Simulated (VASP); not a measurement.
BiS: single point with PBEsol

Crystal: BiS.

```
Bi S
1.0
     2.99467   -2.96325   -0.01617
     2.99467    2.96325   -0.01617
    -1.80629    0.00000   11.36314
Bi S
2 2
Direct
  0.17573 0.17573 0.35215
  0.82427 0.82427 0.64785
  0.73878 0.73878 0.38624
  0.26122 0.26122 0.61376
```

This cell differs from its parent crystal: strained.

```json
{
 "Program": "VASP 6.6.1",
 "Task": "single point",
 "Functional": "PBEsol",
 "Potentials or basis": "VASP PAW PBE potentials, release 64 (Bi_d, S)",
 "Cutoff": "500 eV",
 "k mesh": "10 × 10 × 4",
 "Occupations": "gaussian, width 0.1 eV",
 "Spin": "no spin polarisation",
 "Dipole correction": "no",
 "Further INCAR settings": "ALGO = Normal; EDIFF = 1e-06; NBANDS = 29"
}
```

* Pressure: -3.5 GPa
* Largest force: 0.593 eV/Å
* Band gap on the k mesh: zero (bands 21 and 22 overlap by 1.07 eV)

Forces in eV/Å, atoms in the order of the input:
```
Bi  -0.096  0.000  0.585
Bi   0.096  0.000 -0.585
S    0.167  0.000  0.289
S   -0.167  0.000 -0.289
```

Stress tensor (GPa, compression positive):
```
-3.92  0.00 -0.06
 0.00 -4.35  0.00
-0.06  0.00 -2.21
```

Levels at points of the mesh, in eV from the Fermi level:
```tsv
k point	band 18	band 19	band 20	band 21	band 22	band 23	band 24	band 25
(0.00, 0.00, 0.00)	-3.38	-3.22	-1.88	-0.73	1.62	1.63	2.53	2.72
(0.50, 0.00, 0.00)	-2.78	-2.45	-2.14	-0.62	-0.28	0.30	0.51	0.92
(0.50, 0.50, 0.00)	-4.69	-3.20	-3.03	0.79	0.98	2.77	2.81	2.94
(0.00, 0.00, 0.50)	-3.38	-3.22	-1.88	-0.78	1.63	1.81	2.52	2.71
(0.50, 0.00, 0.50)	-2.78	-2.45	-2.14	-0.63	-0.28	0.28	0.50	0.92
(0.50, 0.50, 0.50)	-4.69	-3.20	-3.03	0.78	0.99	2.75	2.83	2.95
```

Run time: 12 min on 1 thread of Oxide Virtual Turin-like Processor, on a shared host, peak memory 0.6 GiB.

Caveat: the cell differs from its parent crystal (strained); the cell stands under tension; the PAW data sets were made with another functional, which shifts forces and pressure a little; spin-orbit coupling is left out, which moves the levels of the heavy elements.
